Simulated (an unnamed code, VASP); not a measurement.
# Two plane-wave programs on Al2O3

The input INCAR:

```
SYSTEM = Al2O3
ALGO = Normal
EDIFF = 1E-6
ENCUT = 600
GGA_COMPAT = .FALSE.
ISIF = 2
ISMEAR = 0
LASPH = .TRUE.
LCHARG = .FALSE.
LREAL = .FALSE.
LWAVE = .FALSE.
NBANDS = 20
NELM = 120
PREC = Accurate
SIGMA = 0.05
```

KPOINTS

```
k-points
0
G
  9 9 9
  0 0 0
```

The input POSCAR:

```
Al2O3
1.0
    1.5240582403      0.8799154353      5.7167945510
   -1.5240582403      0.8799154353      5.7167945510
    0.0000000000     -1.7598308706      5.7167945510
Al O
2 3
Direct
    0.8070154958      0.7494586402      0.8645723514
    0.3066487047      0.3586385866      0.2546588228
    0.9718583437      1.0206597515      0.9230569359
    0.4179022299      0.4015314332      0.4342730266
    0.1935742059      0.1705320262      0.2166163856
```

Input for the unnamed code:

```yaml
crystal:
  lattice:
    - [1.5240582403, 0.8799154353, 5.716794551]
    - [-1.5240582403, 0.8799154353, 5.716794551]
    - [0.0, -1.7598308706, 5.716794551]
  atoms:
    - { symbol: Al, position: [0.8070154958, 0.7494586402, 0.8645723514] }
    - { symbol: Al, position: [0.3066487047, 0.3586385866, 0.2546588228] }
    - { symbol: O, position: [0.9718583437, 1.0206597515, 0.9230569359] }
    - { symbol: O, position: [0.4179022299, 0.4015314332, 0.4342730266] }
    - { symbol: O, position: [0.1935742059, 0.1705320262, 0.2166163856] }
basis:
  ecutwfc: 520.0
kpoints:
  mp_grid: { grid: [9, 9, 9] }
hamiltonian:
  xc: lda
  pseudopotentials: { kind: paw, paw: { folder: soft_1 } }
scf:
  occupations: { method: gaussian, width: 0.05 }
output:
  forces: true
  stress: true
  eigenvalues: true
```

Change from the starting cell: mode 4 frozen in at -0.172 Å, equal normal strain along x and y +0.0200.

Alike in both runs: task single point; functional LDA; k mesh 9 × 9 × 9; occupations gaussian, width 0.05 eV; no spin polarisation.

|  | VASP | unnamed code |
| --- | --- | --- |
| version | VASP 6.6.1 | unnamed code |
| potentials or method | VASP PAW LDA potentials, release 64 (Al, O), cutoff 600 eV | scalar-relativistic, plane waves, PAW |
| valence electrons in the cell | 24 | 24 |

|  | VASP | unnamed code | unnamed code less VASP |
| --- | --- | --- | --- |
| gap on the k mesh at the Fermi level (eV) | 3.82 | 3.82 | +0.002 |
| least direct gap on the mesh (eV) | 3.82 | 3.82 | +0.002 |
| pressure (GPa) | -7.7 | -8.1 | -0.43 |
| traceless stress, the component that is largest in VASP (GPa) | -6.05 | -6.15 | -0.102 |
| rms of the force components (eV/Å) | 0.335 | 0.331 | -0.0041 |

The unnamed code warns that its potentials were made for another functional, while VASP's fit it. LDA's correlation is that of Perdew and Zunger in VASP and of Perdew and Wang (1992) in the unnamed code. Atom by atom the forces differ by 0.012 eV/Å (rms over components).

How long it took:

- unnamed code: 58 s of wall time on 1 thread of an Arm Neoverse N1, started by `dft run input.yaml --threads 1 --pin off --max-ram 2048MiB --backend cpu --events-out ev --progress --plain --runs-dir out`.

Each time is that of a single run on a shared host, so it is rough. A time includes anything else that the run computed. The unnamed code was a development build.
